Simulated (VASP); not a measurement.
A run of VASP 6.6.1 is set up as follows.

Contents of POSCAR:

```
Al
1.0
   -1.6176214535      1.6176214535      1.6176214535
    1.6176214535     -1.6176214535      1.6176214535
    1.6176214535      1.6176214535     -1.6176214535
Al
1
Direct
    0.0000000000      0.0000000000      0.0000000000
```

The input INCAR.step1:

```
PREC = Accurate
ENCUT = 550
ISMEAR = -1
SIGMA = 0.05
LREAL = False
LASPH = True
NELM = 120
NBANDS = 8
GGA = PE
ALGO = Normal
EDIFF = 1E-5
LWAVE = True
LCHARG = False
GGA_COMPAT = False
```

INCAR.step2

```
PREC = Accurate
ENCUT = 550
EDIFF = 1E-6
ISMEAR = -1
SIGMA = 0.05
LREAL = False
LASPH = True
NELM = 120
ALGO = Normal
ISIF = 2
LWAVE = False
LCHARG = False
METAGGA = R2SCAN
LMIXTAU = True
NBANDS = 8
ISTART = 1
GGA_COMPAT = False
```

Contents of KPOINTS:

```
regular mesh
0
Gamma
  19 19 19
```

Potentials or basis: VASP PAW PBE potentials, release 64 (Al).

The run is started by

```sh
$ cat potpaw_PBE.64/Al/POTCAR > POTCAR
$ cp INCAR.step1 INCAR
$ mpirun -np 1 vasp_std > vasp.out
$ cp INCAR.step2 INCAR
$ mpirun -np 1 vasp_std > vasp.out
```

**Question.** Predict the pressure.

**Answer.** -3.5 GPa.

**Question.** Estimate the band gap on the k mesh.

**Answer.** Zero (an odd number of electrons rules out a gap without spin polarisation).

Caveat: the cell stands under tension; the PAW data sets were made with another functional, which shifts forces and pressure a little.

The r2SCAN single point behind this took 72 s (wall time) on one MPI rank of Intel Xeon 8259CL. The host was shared with other jobs, which can slow a run.
